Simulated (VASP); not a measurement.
# LiCl in VASP: a series of runs

The runs below take LiCl through single point, with HSE06.

All numbers are computed with VASP 6.6.1; they aren't measurements. Logs are shortened: lines on timing, memory, paths and dates and some standing lists are left out, and cuts for length are marked.

**1. The cell of the first run**

Symmetry: Fm-3m, No. 225, cubic system. The conventional cell has a = 5.016 Å, b = 5.016 Å, c = 5.016 Å, α = 90.00°, β = 90.00°, γ = 90.00°. Li (site symmetry m-3m) has 6 Cl at 2.51 Å within 3.3 Å. Within 3.3 Å of Cl (site symmetry m-3m) lie 6 Li at 2.51 Å.

**2. Single point, HSE06 (strain -1.9%)**

POSCAR reads:

```
LiCl
1.0
    0.0000000000      2.5079719324      2.5079719324
    2.5079719324      0.0000000000      2.5079719324
    2.5079719324      2.5079719324      0.0000000000
Li Cl
1 1
Direct
    0.0000000000      0.0000000000      0.0000000000
    0.5000000000      0.5000000000      0.5000000000
```

INCAR.step1 reads:

```
SYSTEM = LiCl
PREC = Accurate
ENCUT = 520
EDIFF = 1E-5
ISMEAR = 0
SIGMA = 0.01
LREAL = .False.
LASPH = .True.
NELM = 100
ALGO = Normal
ISIF = 2
LWAVE = .True.
GGA = PE
NBANDS = 12
```

INCAR.step2 reads:

```
SYSTEM = LiCl
PREC = Accurate
ENCUT = 520
EDIFF = 1E-7
ISMEAR = 0
SIGMA = 0.01
LREAL = .False.
LASPH = .True.
NELM = 100
ALGO = Normal
ISIF = 2
LWAVE = .False.
LCHARG = .True.
GGA = PE
LHFCALC = .True.
HFSCREEN = 0.2079
PRECFOCK = Normal
LELF = .True.
LVHAR = .True.
ISTART = 1
NBANDS = 12
```

KPOINTS reads:

```
regular mesh
0
Gamma
  6 6 6
  0 0 0
```

Potentials or basis: VASP PAW PBE potentials, release 64 (Li_sv, Cl).

Started as:

```console
> cat potpaw_PBE.64/Li_sv/POTCAR potpaw_PBE.64/Cl/POTCAR > POTCAR
> cp INCAR.step1 INCAR
> mpirun -np 1 vasp_std > vasp.out
> cp INCAR.step2 INCAR
> mpirun -np 1 vasp_std > vasp.out
```

OUTCAR:

```text
SYSTEM = LiCl
   PREC = Accurate
   ENCUT = 520
   EDIFF = 1E-7
   ISMEAR = 0
   LREAL = .False.
   LASPH = .True.
   NELM = 100
   ISIF = 2
   GGA = PE
   LHFCALC = .True.
   HFSCREEN = 0.2079
   PRECFOCK = Normal
   ISTART = 1

 ion  position               nearest neighbor table
   1  0.000  0.000  0.000-   2 2.51   2 2.51   2 2.51   2 2.51   2 2.51   2 2.51
   2  0.500  0.500  0.500-   1 2.51   1 2.51   1 2.51   1 2.51   1 2.51   1 2.51

  LATTYP: Found a face centered cubic cell.
 ALAT       =     5.0159438648

  Lattice vectors:

 A1 = (   0.0000000000,   2.5079719324,   2.5079719324)
 A2 = (   2.5079719324,   0.0000000000,   2.5079719324)
 A3 = (   2.5079719324,   2.5079719324,   0.0000000000)

Analysis of symmetry for initial positions (statically):
=====================================================================
 Subroutine PRICEL returns:
 Original cell was already a primitive cell.

 Routine SETGRP: Setting up the symmetry group for a
 face centered cubic supercell.

 Subroutine GETGRP returns: Found 48 space group operations
 (whereof 48 operations were pure point group operations)
 out of a pool of 48 trial point group operations.

The static configuration has the point symmetry O_h .

Analysis of symmetry for dynamics (positions and initial velocities):
=====================================================================
 Subroutine PRICEL returns:
 Original cell was already a primitive cell.

 Routine SETGRP: Setting up the symmetry group for a
 face centered cubic supercell.

 Subroutine GETGRP returns: Found 48 space group operations
 (whereof 48 operations were pure point group operations)
 out of a pool of 48 trial point group operations.

The dynamic configuration has the point symmetry O_h .

 Subroutine INISYM returns: Found 48 space group operations
 (whereof 48 operations are pure point group operations),
 and found     1 'primitive' translations

----------------------------------------------------------------------------------------

                                     Primitive cell

  volume of cell :      31.5499

  direct lattice vectors                    reciprocal lattice vectors
     0.000000000  2.507971932  2.507971932    -0.199364273  0.199364273  0.199364273
     2.507971932  0.000000000  2.507971932     0.199364273 -0.199364273  0.199364273
     2.507971932  2.507971932  0.000000000     0.199364273  0.199364273 -0.199364273

  length of vectors
     3.546807921  3.546807921  3.546807921     0.345309049  0.345309049  0.345309049

  position of ions in fractional coordinates (direct lattice)
     0.000000000  0.000000000  0.000000000
     0.500000000  0.500000000  0.500000000

  ion indices of the primitive-cell ions
   primitive index   ion index
                 1           1
                 2           2

----------------------------------------------------------------------------------------

 KPOINTS: regular mesh

Automatic generation of k-mesh.
 Grid dimensions read from file:
 generate k-points for:    6    6    6

 Generating k-lattice:

  Cartesian coordinates                     Fractional coordinates (reciprocal lattice)
    -0.033227379  0.033227379  0.033227379     0.166666667  0.000000000  0.000000000
     0.033227379 -0.033227379  0.033227379     0.000000000  0.166666667  0.000000000
     0.033227379  0.033227379 -0.033227379     0.000000000  0.000000000  0.166666667

  Length of vectors
     0.057551508  0.057551508  0.057551508

  Shift w.r.t. Gamma in fractional coordinates (k-lattice)
     0.000000000  0.000000000  0.000000000

 Subroutine IBZKPT returns following result:
 ===========================================

 Found     16 irreducible k-points:

 Following reciprocal coordinates:
            Coordinates               Weight
  0.000000  0.000000  0.000000      1.000000
  0.166667  0.000000  0.000000      8.000000
  0.333333  0.000000  0.000000      8.000000
  0.500000  0.000000  0.000000      4.000000
  0.166667  0.166667  0.000000      6.000000
  0.333333  0.166667  0.000000     24.000000
[... 8 lines left out ...]
 -0.333333  0.333333  0.166667     24.000000
 -0.333333  0.500000  0.166667     12.000000
   k-points           NKPTS =     16   k-points in BZ     NKDIM =    216   number of bands    NBANDS=     12
   number of dos      NEDOS =    301   number of ions     NIONS =      2
   total plane-waves  NPLWV =  21952
   dimension x,y,z NGX =    28 NGY =   28 NGZ =   28
   dimension x,y,z NGXF=    56 NGYF=   56 NGZF=   56
   ions per type =               1   1
   NGX,Y,Z   is equivalent  to a cutoff of  13.12, 13.12, 13.12 a.u.
   NGXF,Y,Z  is equivalent  to a cutoff of  26.25, 26.25, 26.25 a.u.
 SYSTEM =  LiCl
   PREC   = accura    normal or accurate (medium, high low for compatibility)
   ISTART =      1    job   : 0-new  1-cont  2-samecut
   ICHARG =      0    charge: 1-file 2-atom 10-const
   ISPIN  =      1    spin polarized calculation?
   LNONCOLLINEAR =      F non collinear calculations
   LSORBIT =      F    spin-orbit coupling
   LASPH  =      T    aspherical Exc in radial PAW
   ENCUT  =  520.0 eV  38.22 Ry    6.18 a.u.   6.59  6.59  6.59*2*pi/ulx,y,z
   NELM   =    100;   NELMIN=  2; NELMDL=  0     # of ELM steps
   EDIFF  = 0.1E-06   stopping-criterion for ELM
   LREAL  =      F    real-space projection
   EDIFFG = 0.1E-05   stopping-criterion for IOM
   NSW    =      0    number of steps for IOM
   IBRION =     -1    ionic relax: 0-MD 1-quasi-New 2-CG
   NFREE  =      0    steps in history (QN), initial steepest desc. (CG)
   ISIF   =      2    stress and relaxation
   ISYM   =      3    0-nonsym 1-usesym 2-fastsym
   POTIM  = 0.5000    time-step for ionic-motion
   TEBEG  =    0.0;   TEEND  =   0.0 temperature during run
   PSTRESS=    0.0 pullay stress
   NELECT =      10.0000    total number of electrons
   NUPDOWN=      -1.0000    fix difference up-down
   EMIN   =  10.00;   EMAX   =-10.00  energy-range for DOS
   EFERMI =   0.00;   METHOD = LEGACY
   ISMEAR =     0;   SIGMA  =   0.01  broadening in eV -4-tet -1-fermi 0-gaus
   EFERMI_NEDOS =   21; number of points for ismear=-14 and -15
   IALGO  =     38    algorithm
   IMIX   =      1    mixing-type and parameters
     AMIX     =   0.40;   BMIX     =  1.00
     AMIX_MAG =   1.60;   BMIX_MAG =  1.00
  volume/ion in A,a.u.               =      15.77       106.45
  Fermi-wavevector in a.u.,A,eV,Ry     =   1.116200  2.109313 16.951543  1.245903
  Thomas-Fermi vector in A             =   2.252812
   LORBIT       =      0    0 simple, 1 ext, 2 COOP (PROOUT), +10 PAW based schemes
   GGA     = PE    functional components
   LHFCALC =     T    Hartree Fock is set to
   PRECFOCK=normal    Normal, Fast or Accurate (Low or Medium for compatibility)
   ENCUT4O =  -1.0   cutoff for four orbital integrals eV
   NKREDX  =     1    reduce k-point grid by
   NKREDY  =     1    reduce k-point grid by
   NKREDZ  =     1    reduce k-point grid by
   AEXX    =    0.2500 exact exchange contribution
   HFSCREEN=    0.2079 screening length (either q_TF or 0.3 A-1)
   HFSCREENC=   0.2079 screening length for correlation (either q_TF or 0.3 A-1)
   ENCUTFOCK=  -1.0 apply spherical cutoff to Coloumb kernel
   IVDW    =     0    specifies the selected vdW correction
   LEPSILON=     F    determine dielectric tensor
   LRPA    =     F    only Hartree local field effects (RPA)
 non-spin polarized calculation
 Gauss-broadening in eV      SIGMA  =   0.01
  energy-cutoff  :      520.00
  volume of cell :       31.55
 maximum number of plane-waves:       869
 NGX is ok and might be reduce to    28

 number of electron       9.9999992 magnetization

 Free energy of the ion-electron system (eV)
  ---------------------------------------------------
  ext. energy  EPLUGINS =         0.00000000
  ---------------------------------------------------
  free energy    TOTEN  =        -8.44682907 eV

  energy without entropy =       -8.44682907  energy(sigma->0) =       -8.44682907

 E-fermi :   0.3357     XC(G=0):  -7.4941

 val. band max:        0.1452975297   @ k =   0.0000   0.0000   0.0000
 cond. band min:       8.3051313155   @ k =   0.0000   0.0000   0.0000
 fundamental gap:      8.1598337858
 Fermi energy:         0.3356722482

 k-point     1 :       0.0000    0.0000    0.0000
  band No.  band energies     occupation
      1     -46.0242      2.00000
      2     -14.7877      2.00000
      3       0.1453      2.00000
      4       0.1453      2.00000
      5       0.1453      2.00000
      6       8.3051      0.00000
      7      13.6698      0.00000
      8      13.6698      0.00000
      9      13.6698      0.00000
     10      16.6841      0.00000
     11      16.6842      0.00000
     12      16.7916      0.00000

 k-point     2 :       0.1667    0.0000    0.0000
  band No.  band energies     occupation
      1     -46.0231      2.00000
      2     -14.6233      2.00000
      3      -0.8580      2.00000
      4       0.0597      2.00000
      5       0.0597      2.00000
      6       8.9859      0.00000
      7      12.7039      0.00000
      8      13.3256      0.00000
      9      13.3257      0.00000
     10      15.1104      0.00000
     11      15.1104      0.00000
     12      17.4285      0.00000

 k-point     3 :       0.3333    0.0000    0.0000
  band No.  band energies     occupation
      1     -46.0209      2.00000
      2     -14.2615      2.00000
      3      -2.4898      2.00000
      4      -0.0982      2.00000
      5      -0.0982      2.00000
      6       8.7400      0.00000
      7      11.7640      0.00000
      8      11.7640      0.00000
      9      14.0167      0.00000
     10      17.1702      0.00000
     11      17.1703      0.00000
     12      18.2888      0.00000
[... 166 lines left out ...]
 k-point    15 :      -0.3333    0.3333    0.1667
  band No.  band energies     occupation
      1     -46.0186      2.00000
      2     -13.8334      2.00000
      3      -2.6828      2.00000
      4      -1.9274      2.00000
      5      -0.8004      2.00000
      6      10.6861      0.00000
      7      11.1447      0.00000
      8      12.9058      0.00000
      9      13.2448      0.00000
     10      17.4068      0.00000
     11      18.4478      0.00000
     12      20.9404      0.00000

 k-point    16 :      -0.3333    0.5000    0.1667
  band No.  band energies     occupation
      1     -46.0181      2.00000
      2     -13.7497      2.00000
      3      -2.8801      2.00000
      4      -1.8409      2.00000
      5      -1.1392      2.00000
      6      10.5455      0.00000
      7      11.0229      0.00000
      8      13.3935      0.00000
      9      13.5939      0.00000
     10      17.3577      0.00000
     11      19.6463      0.00000
     12      21.1321      0.00000

------------------------ aborting loop because EDIFF is reached ----------------------------------------

  FORCE on cell =-STRESS in cart. coord.  units (eV):
  Direction    XX          YY          ZZ          XY          YZ          ZX
  --------------------------------------------------------------------------------------
  -------------------------------------------------------------------------------------
  Total        0.4219444      0.4219444      0.4219444      0.0000000      0.0000000     -0.0000000
  in kB       21.4273189     21.4273189     21.4273189      0.0000000      0.0000000     -0.0000000
  external PRESSURE =      21.4273189 kB  Pullay stress =       0.0000000 kB

 VOLUME and BASIS-vectors are now :
 -----------------------------------------------------------------------------
  energy-cutoff  :      520.00
  volume of cell :       31.55
      direct lattice vectors                 reciprocal lattice vectors
     0.000000000  2.507971932  2.507971932    -0.199364273  0.199364273  0.199364273
     2.507971932  0.000000000  2.507971932     0.199364273 -0.199364273  0.199364273
     2.507971932  2.507971932  0.000000000     0.199364273  0.199364273 -0.199364273

 POSITION                                       TOTAL-FORCE (eV/Angst)
 -----------------------------------------------------------------------------------
      0.00000      0.00000      0.00000         0.000000      0.000000     -0.000000
      2.50797      2.50797      2.50797         0.000000      0.000000      0.000000
 -----------------------------------------------------------------------------------
    total drift:                               -0.000000     -0.000000     -0.000000

  FREE ENERGIE OF THE ION-ELECTRON SYSTEM (eV)
  ---------------------------------------------------
  free  energy   TOTEN  =        -8.4468290654 eV

  energy  without entropy=       -8.4468290654  energy(sigma->0) =       -8.44682907
```

Run time: 11 min. Hardware: 1 thread of Intel Xeon Platinum 8259CL at 2.50GHz (Skylake/Cascade Lake), shared host; peak memory 0.26 GiB.

What came out:

- Free energy: -8.4468 eV
- Band gap on the k mesh: 8.16 eV

Levels at points of the mesh, in eV from the valence-band top:
```
           k point  band 3  band 4  band 5  band 6  band 7  band 8
(0.00, 0.00, 0.00)    0.00    0.00    0.00    8.16   13.52   13.52
(0.50, 0.00, 0.00)   -3.36   -0.32   -0.32    8.20   11.03   11.03
(0.50, 0.50, 0.00)   -3.46   -1.33   -1.33    9.46    9.51   14.77
```

Caveat: the cell differs from its parent crystal (strain -1.9%); the cutoff is under 1.25 times the usual one of these potentials, so pressure, stress and relaxed cells hold a basis-set (Pulay) error; the PAW data sets were made with another functional, which shifts forces and pressure a little.

(Part 1 of 2 ends here.)
